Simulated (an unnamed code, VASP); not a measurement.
## Zn2CdO3: VASP beside the unnamed code

INCAR

```
SYSTEM = Zn2CdO3
PREC = Accurate
ENCUT = 600
EDIFF = 1E-6
ISMEAR = 0
SIGMA = 0.1
LREAL = .FALSE.
LASPH = .TRUE.
NELM = 150
ALGO = Normal
ISIF = 3
LWAVE = .FALSE.
LCHARG = .FALSE.
ISPIN = 2
MAGMOM = 0 0 0 1 1 1
LORBIT = 11
GGA = PE
IBRION = 2
NSW = 90
EDIFFG = -0.04
```

File KPOINTS:

```
regular mesh
0
G
  4 4 4
  0 0 0
```

Contents of POSCAR:

```
Zn2CdO3
1.0
   -2.8644980700      2.8644980700      3.0062692400
    2.8644980700     -2.8644980700      3.0062692400
    2.8644980700      2.8644980700     -3.0062692400
Zn Cd O
2 1 3
Direct
    0.9892388500      0.4892388500      0.5000000000
    0.5107611500      0.0107611500      0.5000000000
    0.5000000000      0.5000000000      0.0000000000
    0.0000000000      0.0000000000      0.0000000000
    0.2500000000      0.7500000000      0.5000000000
    0.7500000000      0.2500000000      0.5000000000
```

Input for the unnamed code:

```yaml
crystal:
  lattice:
    - [-2.86449807, 2.86449807, 3.00626924]
    - [2.86449807, -2.86449807, 3.00626924]
    - [2.86449807, 2.86449807, -3.00626924]
  atoms:
    - { symbol: Zn, position: [0.98923885, 0.48923885, 0.5] }
    - { symbol: Zn, position: [0.51076115, 0.01076115, 0.5] }
    - { symbol: Cd, position: [0.5, 0.5, 0.0] }
    - { symbol: O, position: [0.0, 0.0, 0.0], spin: 1.0 }
    - { symbol: O, position: [0.25, 0.75, 0.5], spin: 1.0 }
    - { symbol: O, position: [0.75, 0.25, 0.5], spin: 1.0 }
basis:
  ecutwfc: 420
kpoints:
  mp_grid: { grid: [4, 4, 4] }
hamiltonian:
  xc: pbe
scf:
  occupations: { method: gaussian, width: 0.1 }
  lower_state_search: "off"
output:
  forces: true
  stress: true
  eigenvalues: true
  populations: true
magnetization:
  spin_polarized: true
relax:
  adjacent_minimum: "off"
  f_tol: 0.04
  max_steps: 70
  cell: { stress_tol: 0.4 }
```

Alike in both runs: task relaxation of cell and atoms; functional PBE; k mesh 4 × 4 × 4; occupations gaussian, width 0.1 eV; collinear spin.

```csv
,VASP,unnamed code
version,VASP 6.6.1,unnamed code
potentials or method,"VASP PAW PBE potentials, release 64 (Zn, Cd, O)","scalar-relativistic, plane waves, PAW"
plane-wave cutoff (eV),600,420
valence electrons in the cell,54,62
```

```tsv
	VASP	unnamed code	unnamed code less VASP
gap on the k mesh at the Fermi level, each at its own relaxed structure (eV)	none	none	-
net moment per atom (μB)	0.24	0.24	-0.001
size of the moment on the site where the two differ most (μB)	0.82	1.00	+0.177
relaxed volume (Å³/atom)	16.75	16.75	-0.004
relaxed length of the cell vector where the two differ most in proportion (Å)	5.183	5.179	-0.0045
```

Site moments also hang on the region over which each program counts them. A gap of «none» marks a metal or a gap that the smearing closes. VASP's potentials hold 54 valence electrons a cell and the unnamed code's 62, so a difference there can come from the potentials and not from the codes.

The k mesh is coarse, so the values compare programs but aren't converged.

How long it took:

- unnamed code: 286 s of wall time on 1 thread of an Intel Xeon at 2.5 GHz (Skylake/Cascade Lake), started by `dft run input.yaml --threads 1 --pin off --max-ram 2560MiB --backend cpu --events-out ev --progress --plain --runs-dir out`.

Each run was timed once on a host shared with other jobs, which can slow it. The unnamed code's time covers its whole relaxation, of 12 steps. The unnamed code was a development build.
